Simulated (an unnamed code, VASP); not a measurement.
One calculation of RuF2, two programs

```
CELL_PARAMETERS angstrom
3.74819 0.00000 0.00000
0.00000 3.74819 0.00000
0.00000 0.00000 5.30858
ATOMIC_POSITIONS crystal
Ru 0.00000 0.00000 0.00000
Ru 0.50000 0.50000 0.50000
F 0.00000 0.50000 0.25001
F 0.00000 0.50000 0.75001
F 0.50000 0.00000 0.24999
F 0.50000 0.00000 0.74999
```

Alike in both runs: functional PBE; k mesh 6 × 6 × 4; occupations gaussian, width 0.1 eV; collinear spin.

The unnamed code relaxed the structure, and its values are those at the end. VASP's run is a single point on that final structure, the one shown.

|  | VASP | unnamed code |
| --- | --- | --- |
| version | VASP 6.6.1 | unnamed code |
| potentials or method | VASP PAW PBE potentials, release 64 (Ru_pv, F) | scalar-relativistic, plane waves, PAW |
| plane-wave cutoff (eV) | 520 | 420 |
| valence electrons in the cell | 56 | 60 |

The unnamed code gave:

| Quantity | Value |
| --- | --- |
| gap on the k mesh at the Fermi level (eV) | none |
| pressure (GPa) | 0.0 |
| net moment per atom (μB) | 0.67 |
| size of the moment on the site where the two differ most (μB) | 1.56 |

**Question.** Estimate VASP's values.

**Answer.** gap on the k mesh at the Fermi level (eV): none; pressure (GPa): -0.2; net moment per atom (μB): 0.67; size of the moment on the site where the two differ most (μB): 1.81.

Site moments also hang on the region over which each program counts them. A gap of «none» marks a metal or a gap that the smearing closes. The functional is the same, so the differences come from potentials, cutoffs and numerics. VASP's potentials hold 56 valence electrons a cell and the unnamed code's 60, so a difference there can come from the potentials and not from the codes.

Run times:

- unnamed code: 70 s of wall time on 1 thread of an Arm Neoverse V2, started by `dft run input.yaml --threads 1 --pin off --max-ram 2560MiB --backend cpu --events-out ev --progress --plain --runs-dir out`.

Each run was timed once on a shared host, so it is rough. The unnamed code's time covers its whole relaxation, of 7 steps. The unnamed code was a development build.
